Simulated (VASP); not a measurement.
# Pb (Fm-3m) in VASP: notebook

Aim: see how the results for Pb move with the level of theory and the settings. Levels: PBE, LDA. Tasks: single point.

Program: VASP 6.6.1. These are calculated values, not measurements. Logs are shortened: lines on timing, memory, paths and dates and some standing lists are left out, and cuts for length are marked.

## (1) The cell of the first run

It takes space group Fm-3m (No. 225, cubic). Conventional cell: a = 5.140 Å, b = 5.140 Å, c = 5.140 Å, α = 90.00°, β = 90.00°, γ = 90.00°. Within 4.8 Å of Pb (site symmetry m-3m) lie 12 Pb at 3.63 Å.

## (2) Single point, PBE (33.95 Å³/atom)

The input, INCAR:

```
ALGO = Normal
EDIFF = 1E-6
ENCUT = 520
GGA = PE
ISIF = 2
ISMEAR = -1
LASPH = T
LCHARG = F
LREAL = F
LWAVE = F
NBANDS = 13
NELM = 60
PREC = Accurate
SIGMA = 0.05
```

The input, KPOINTS:

```
k-points
0
Gamma
  13 13 13
```

The input, POSCAR:

```
Pb
1.0
    0.0000000000      2.5699106384      2.5699106384
    2.5699106384      0.0000000000      2.5699106384
    2.5699106384      2.5699106384      0.0000000000
Pb
1
Direct
    0.0000000000      0.0000000000      0.0000000000
```

Potentials or basis: VASP PAW PBE potentials, release 64 (Pb_d).

Run with:

```console
> cat potpaw_PBE.64/Pb_d/POTCAR > POTCAR
> mpirun -np 1 vasp_std > vasp.out
```

OUTCAR:

```text
EDIFF = 1E-6
   ENCUT = 520
   GGA = PE
   ISIF = 2
   ISMEAR = -1
   LASPH = T
   LREAL = F
   NELM = 60
   PREC = Accurate

 ion  position               nearest neighbor table
   1  0.000  0.000  0.000-

  LATTYP: Found a face centered cubic cell.
 ALAT       =     5.1398212768

  Lattice vectors:

 A1 = (   0.0000000000,   2.5699106384,   2.5699106384)
 A2 = (   2.5699106384,   0.0000000000,   2.5699106384)
 A3 = (   2.5699106384,   2.5699106384,   0.0000000000)

Analysis of symmetry for initial positions (statically):
=====================================================================
 Subroutine PRICEL returns:
 Original cell was already a primitive cell.

 Routine SETGRP: Setting up the symmetry group for a
 face centered cubic supercell.

 Subroutine GETGRP returns: Found 48 space group operations
 (whereof 48 operations were pure point group operations)
 out of a pool of 48 trial point group operations.

The static configuration has the point symmetry O_h .

Analysis of symmetry for dynamics (positions and initial velocities):
=====================================================================
 Subroutine PRICEL returns:
 Original cell was already a primitive cell.

 Routine SETGRP: Setting up the symmetry group for a
 face centered cubic supercell.

 Subroutine GETGRP returns: Found 48 space group operations
 (whereof 48 operations were pure point group operations)
 out of a pool of 48 trial point group operations.

The dynamic configuration has the point symmetry O_h .

 Subroutine INISYM returns: Found 48 space group operations
 (whereof 48 operations are pure point group operations),
 and found     1 'primitive' translations

----------------------------------------------------------------------------------------

                                     Primitive cell

  volume of cell :      33.9456

  direct lattice vectors                    reciprocal lattice vectors
     0.000000000  2.569910638  2.569910638    -0.194559294  0.194559294  0.194559294
     2.569910638  0.000000000  2.569910638     0.194559294 -0.194559294  0.194559294
     2.569910638  2.569910638  0.000000000     0.194559294  0.194559294 -0.194559294

  length of vectors
     3.634402479  3.634402479  3.634402479     0.336986583  0.336986583  0.336986583

  position of ions in fractional coordinates (direct lattice)
     0.000000000  0.000000000  0.000000000

  ion indices of the primitive-cell ions
   primitive index   ion index
                 1           1
[... 73 lines left out ...]
   LREAL  =      F    real-space projection
   EDIFFG = 0.1E-04   stopping-criterion for IOM
   NSW    =      0    number of steps for IOM
   IBRION =     -1    ionic relax: 0-MD 1-quasi-New 2-CG
   NFREE  =      0    steps in history (QN), initial steepest desc. (CG)
   ISIF   =      2    stress and relaxation
   ISYM   =      2    0-nonsym 1-usesym 2-fastsym
   POTIM  = 0.5000    time-step for ionic-motion
   TEBEG  =    0.0;   TEEND  =   0.0 temperature during run
   PSTRESS=    0.0 pullay stress
   NELECT =      14.0000    total number of electrons
   NUPDOWN=      -1.0000    fix difference up-down
   EMIN   =  10.00;   EMAX   =-10.00  energy-range for DOS
   EFERMI =   0.00;   METHOD = LEGACY
   ISMEAR =    -1;   SIGMA  =   0.05  broadening in eV -4-tet -1-fermi 0-gaus
   EFERMI_NEDOS =   21; number of points for ismear=-14 and -15
   IALGO  =     38    algorithm
   IMIX   =      4    mixing-type and parameters
     AMIX     =   0.40;   BMIX     =  1.00
     AMIX_MAG =   1.60;   BMIX_MAG =  1.00
  volume/ion in A,a.u.               =      33.95       229.08
  Fermi-wavevector in a.u.,A,eV,Ry     =   1.218586  2.302793 20.203994  1.484952
  Thomas-Fermi vector in A             =   2.353867
   LORBIT       =      0    0 simple, 1 ext, 2 COOP (PROOUT), +10 PAW based schemes
   GGA     = PE    functional components
   LHFCALC =     F    Hartree Fock is set to
   AEXX    =    0.0000 exact exchange contribution
   IVDW    =     0    specifies the selected vdW correction
   LEPSILON=     F    determine dielectric tensor
   LRPA    =     F    only Hartree local field effects (RPA)
 non-spin polarized calculation
  energy-cutoff  :      520.00
  volume of cell :       33.95
 maximum number of plane-waves:       941
   NGX = 13   NGY = 13   NGZ = 13

 number of electron      13.9999997 magnetization

 Free energy of the ion-electron system (eV)
  ---------------------------------------------------
  ext. energy  EPLUGINS =         0.00000000
  ---------------------------------------------------
  free energy    TOTEN  =        -3.55245631 eV

  energy without entropy =       -3.54683964  energy(sigma->0) =       -3.54964798

 E-fermi :   6.1027     XC(G=0):  -9.6547

 val. band max:        6.0947178037   @ k =  -0.3846   0.3077   0.0769
 cond. band min:       6.1555047535   @ k =  -0.2308   0.3077   0.0769
 fundamental gap:      0.0607869498
 Fermi energy:         6.1027496259

 k-point     1 :       0.0000    0.0000    0.0000
  band No.  band energies     occupation
      1     -10.9253      2.00000
      2     -10.9253      2.00000
      3     -10.9253      2.00000
      4     -10.8273      2.00000
      5     -10.8273      2.00000
      6      -4.9570      2.00000
      7      12.6405      0.00000
      8      12.6405      0.00000
      9      12.6405      0.00000
     10      15.7530      0.00000
     11      16.0168      0.00000
     12      17.7775      0.00000
     13      17.7775      0.00000
[... 354 lines left out ...]
  band No.  band energies     occupation
      1     -10.9438      2.00000
      2     -10.8957      2.00000
      3     -10.8731      2.00000
      4     -10.7823      2.00000
      5     -10.7284      2.00000
      6      -2.1166      2.00000
      7       3.5241      2.00000
      8       8.9520      0.00000
      9      10.0115      0.00000
     10      13.4962      0.00000
     11      17.2707      0.00000
     12      18.4233      0.00000
     13      19.0911      0.00000

 [... further k-points ...]
[... 5 lines left out ...]
  --------------------------------------------------------------------------------------
  -------------------------------------------------------------------------------------
  Total       -0.4199222     -0.4199222     -0.4199222      0.0000000      0.0000000     -0.0000000
  in kB      -19.8196233    -19.8196233    -19.8196233      0.0000000      0.0000000     -0.0000000
  external PRESSURE =     -19.8196233 kB  Pullay stress =       0.0000000 kB

 VOLUME and BASIS-vectors are now :
 -----------------------------------------------------------------------------
  energy-cutoff  :      520.00
  volume of cell :       33.95
      direct lattice vectors                 reciprocal lattice vectors
     0.000000000  2.569910638  2.569910638    -0.194559294  0.194559294  0.194559294
     2.569910638  0.000000000  2.569910638     0.194559294 -0.194559294  0.194559294
     2.569910638  2.569910638  0.000000000     0.194559294  0.194559294 -0.194559294

 POSITION                                       TOTAL-FORCE (eV/Angst)
 -----------------------------------------------------------------------------------
      0.00000      0.00000      0.00000         0.000000      0.000000      0.000000
 -----------------------------------------------------------------------------------
    total drift:                               -0.000000     -0.000000     -0.000000

  FREE ENERGIE OF THE ION-ELECTRON SYSTEM (eV)
  ---------------------------------------------------
  free  energy   TOTEN  =        -3.5524563126 eV

  energy  without entropy=       -3.5468396389  energy(sigma->0) =       -3.54964798
```

Run time: 12 s. Hardware: 1 thread of Intel Xeon 6975P-C (Granite Rapids), shared host; peak memory 0.18 GiB.

Results:

```yaml
Free_energy: -3.5525 eV
Pressure: -2.0 GPa
Band_gap_on_the_k_mesh: zero (bands 7 and 8 overlap by 8.00 eV)
```

Levels at points of the mesh, in eV from the Fermi level:
```
           k point  band 3  band 4  band 5  band 6  band 7  band 8  band 9  band 10  band 11  band 12
(0.00, 0.00, 0.00)  -17.03  -16.93  -16.93  -11.06    6.54    6.54    6.54     9.65     9.91    11.67
```

Caveat: spin-orbit coupling is left out, which moves the levels of the heavy elements.

## (3) Single point, LDA

The input, INCAR:

```
SYSTEM = Pb
PREC     = Accurate       ! precision mode
ENCUT    = 520            ! plane-wave cutoff, eV
EDIFF    = 1E-6           ! SCF threshold, eV
ISMEAR   = -1             ! smearing method
SIGMA    = 0.05           ! smearing width, eV
LREAL    = .FALSE.        ! projectors in reciprocal space
LASPH    = .TRUE.         ! aspherical terms in the spheres
NELM     = 100            ! most SCF steps
ALGO     = Normal         ! electronic algorithm
ISIF     = 2              ! what is computed and relaxed
LWAVE    = .FALSE.        ! write WAVECAR
LCHARG   = .FALSE.        ! write CHGCAR
GGA      = CA             ! functional
NBANDS   = 13             ! bands
```

The input, KPOINTS:

```
regular mesh
0
G
  13 13 13
  0 0 0
```

POSCAR is that of step 2.

Potentials or basis: VASP PAW LDA potentials, release 64 (Pb_d).

Run with:

```console
> cat potpaw_LDA.64/Pb_d/POTCAR > POTCAR
> mpirun -np 1 vasp_std > vasp.out
```

OUTCAR:

```text
SYSTEM = Pb
   PREC = Accurate
   ENCUT = 520
   EDIFF = 1E-6
   ISMEAR = -1
   LREAL = .FALSE.
   LASPH = .TRUE.
   NELM = 100
   ISIF = 2
   GGA = CA

 ion  position               nearest neighbor table
   1  0.000  0.000  0.000-

  LATTYP: Found a face centered cubic cell.
 ALAT       =     5.1398212768

  Lattice vectors:

 A1 = (   0.0000000000,   2.5699106384,   2.5699106384)
 A2 = (   2.5699106384,   0.0000000000,   2.5699106384)
 A3 = (   2.5699106384,   2.5699106384,   0.0000000000)

Analysis of symmetry for initial positions (statically):
=====================================================================
 Subroutine PRICEL returns:
 Original cell was already a primitive cell.

 Routine SETGRP: Setting up the symmetry group for a
 face centered cubic supercell.

 Subroutine GETGRP returns: Found 48 space group operations
 (whereof 48 operations were pure point group operations)
 out of a pool of 48 trial point group operations.

The static configuration has the point symmetry O_h .

Analysis of symmetry for dynamics (positions and initial velocities):
=====================================================================
 Subroutine PRICEL returns:
 Original cell was already a primitive cell.

 Routine SETGRP: Setting up the symmetry group for a
 face centered cubic supercell.

 Subroutine GETGRP returns: Found 48 space group operations
 (whereof 48 operations were pure point group operations)
 out of a pool of 48 trial point group operations.

The dynamic configuration has the point symmetry O_h .

 Subroutine INISYM returns: Found 48 space group operations
 (whereof 48 operations are pure point group operations),
 and found     1 'primitive' translations

----------------------------------------------------------------------------------------

                                     Primitive cell

  volume of cell :      33.9456

  direct lattice vectors                    reciprocal lattice vectors
     0.000000000  2.569910638  2.569910638    -0.194559294  0.194559294  0.194559294
     2.569910638  0.000000000  2.569910638     0.194559294 -0.194559294  0.194559294
[... 106 lines left out ...]
  Thomas-Fermi vector in A             =   2.353867
   LORBIT       =      0    0 simple, 1 ext, 2 COOP (PROOUT), +10 PAW based schemes
   GGA     = CA    functional components
   LHFCALC =     F    Hartree Fock is set to
   AEXX    =    0.0000 exact exchange contribution
   IVDW    =     0    specifies the selected vdW correction
   LEPSILON=     F    determine dielectric tensor
   LRPA    =     F    only Hartree local field effects (RPA)
 non-spin polarized calculation
  energy-cutoff  :      520.00
  volume of cell :       33.95
 maximum number of plane-waves:       941
   NGX = 13   NGY = 13   NGZ = 13

 number of electron      13.9999997 magnetization

 Free energy of the ion-electron system (eV)
  ---------------------------------------------------
  ext. energy  EPLUGINS =         0.00000000
  ---------------------------------------------------
  free energy    TOTEN  =        -4.15950283 eV

  energy without entropy =       -4.15387888  energy(sigma->0) =       -4.15669085

 E-fermi :   5.8139     XC(G=0):  -9.9269

 val. band max:        5.8073516544   @ k =  -0.3846   0.3077   0.0769
 cond. band min:       5.8680343945   @ k =  -0.2308   0.3077   0.0769
 fundamental gap:      0.0606827402
 Fermi energy:         5.8139485732

 k-point     1 :       0.0000    0.0000    0.0000
  band No.  band energies     occupation
      1     -11.1394      2.00000
      2     -11.1394      2.00000
      3     -11.1394      2.00000
      4     -11.0393      2.00000
      5     -11.0393      2.00000
      6      -5.2484      2.00000
      7      12.2905      0.00000
      8      12.2905      0.00000
      9      12.2905      0.00000
     10      15.5424      0.00000
     11      15.8604      0.00000
     12      17.5231      0.00000
     13      17.5231      0.00000
[... 354 lines left out ...]
  band No.  band energies     occupation
      1     -11.1579      2.00000
      2     -11.1090      2.00000
      3     -11.0860      2.00000
      4     -10.9941      2.00000
      5     -10.9393      2.00000
      6      -2.4165      2.00000
      7       3.2449      2.00000
      8       8.6497      0.00000
      9       9.6837      0.00000
     10      13.2871      0.00000
     11      17.0267      0.00000
     12      18.1612      0.00000
     13      18.8405      0.00000

 [... further k-points ...]
[... 5 lines left out ...]
  --------------------------------------------------------------------------------------
  -------------------------------------------------------------------------------------
  Total       -1.1613076     -1.1613076     -1.1613076      0.0000000      0.0000000      0.0000000
  in kB      -54.8117653    -54.8117653    -54.8117653      0.0000000      0.0000000      0.0000000
  external PRESSURE =     -54.8117653 kB  Pullay stress =       0.0000000 kB

 VOLUME and BASIS-vectors are now :
 -----------------------------------------------------------------------------
  energy-cutoff  :      520.00
  volume of cell :       33.95
      direct lattice vectors                 reciprocal lattice vectors
     0.000000000  2.569910638  2.569910638    -0.194559294  0.194559294  0.194559294
     2.569910638  0.000000000  2.569910638     0.194559294 -0.194559294  0.194559294
     2.569910638  2.569910638  0.000000000     0.194559294  0.194559294 -0.194559294

 POSITION                                       TOTAL-FORCE (eV/Angst)
 -----------------------------------------------------------------------------------
      0.00000      0.00000      0.00000         0.000000      0.000000      0.000000
 -----------------------------------------------------------------------------------
    total drift:                               -0.000000     -0.000000     -0.000000

  FREE ENERGIE OF THE ION-ELECTRON SYSTEM (eV)
  ---------------------------------------------------
  free  energy   TOTEN  =        -4.1595028253 eV

  energy  without entropy=       -4.1538788754  energy(sigma->0) =       -4.15669085
```

OSZICAR:

```text
N       E                     dE             d eps       ncg     rms          rms(c)
DAV:   1     0.108571389738E+03    0.10857E+03   -0.70627E+03  2212   0.121E+03
DAV:   2     0.125481012595E+01   -0.10732E+03   -0.10421E+03  2264   0.305E+02
DAV:   3    -0.403787819082E+01   -0.52927E+01   -0.52728E+01  2702   0.743E+01
DAV:   4    -0.416609867824E+01   -0.12822E+00   -0.12819E+00  2740   0.126E+01
DAV:   5    -0.417176620299E+01   -0.56675E-02   -0.56671E-02  2996   0.245E+00    0.456E-01
DAV:   6    -0.416208625336E+01    0.96799E-02   -0.13561E-02  2818   0.189E+00    0.233E-01
DAV:   7    -0.415965778492E+01    0.24285E-02   -0.54142E-03  2814   0.111E+00    0.857E-02
DAV:   8    -0.415950288985E+01    0.15490E-03   -0.33058E-04  2916   0.324E-01    0.104E-02
DAV:   9    -0.415950279654E+01    0.93309E-07   -0.11854E-05  2877   0.582E-02    0.394E-03
DAV:  10    -0.415950282535E+01   -0.28812E-07   -0.11658E-06  1772   0.189E-02
   1 F= -.41595028E+01 E0= -.41566909E+01  d E =-.562395E-02
```

stdout:

```text
POSCAR found type information on POSCAR Pb
 POSCAR found :  1 types and       1 ions
 scaLAPACK will be used
 LDA part: xc-table for (Slater(with rela. corr.)+CA(PZ))
 , standard interpolation
 POSCAR, INCAR and KPOINTS ok, starting setup
 FFT: planning ... GRIDC
 FFT: planning ... GRID_SOFT
 FFT: planning ... GRID
 WAVECAR not read
 entering main loop
```

Wall time 13 s (1 thread of Intel Xeon 6975P-C (Granite Rapids), shared host); peak memory 0.16 GiB.

Results:

```yaml
Free_energy: -4.1595 eV
Pressure: -5.5 GPa
Band_gap_on_the_k_mesh: zero (bands 7 and 8 overlap by 7.93 eV)
```

Caveat: the cell stands under tension; spin-orbit coupling is left out, which moves the levels of the heavy elements.

The gap in the log of VASP goes by the Fermi energy; the results here count the filled bands.